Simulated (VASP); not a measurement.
A run of VASP 6.6.1:

File INCAR:

```
SYSTEM = ScPt
ALGO = Normal
EDIFF = 1E-6
ENCUT = 500
GGA = PS
GGA_COMPAT = .FALSE.
ISIF = 2
ISMEAR = 0
LASPH = .TRUE.
LCHARG = .FALSE.
LREAL = .FALSE.
LWAVE = .FALSE.
NBANDS = 18
NELM = 120
PREC = Accurate
SIGMA = 0.05
```

File KPOINTS:

```
k-points
0
G
  10 10 10
  0 0 0
```

The input POSCAR:

```
ScPt
1.0
    3.2612512362      0.0000000000      0.0000000000
    0.0000000000      3.2612512362      0.0000000000
    0.0000000000      0.0000000000      3.2612512362
Sc Pt
1 1
Direct
    0.0000000000      0.0000000000      0.0000000000
    0.5000000000      0.5000000000      0.5000000000
```

Potentials or basis: VASP PAW PBE potentials, release 64 (Sc_sv, Pt).

Launch:

```console
$ cat potpaw_PBE.64/Sc_sv/POTCAR potpaw_PBE.64/Pt/POTCAR > POTCAR
$ mpirun -np 1 vasp_std > vasp.out
```

Hardware: 1 thread of Intel Xeon 8481C, on a shared host.

Q: How long does it take, and how much memory?

A: Run time: 16 s on 1 thread of Intel Xeon 8481C, with other jobs on the host, peak memory 0.16 GiB. Counts: scf iterations 13, k points 56.
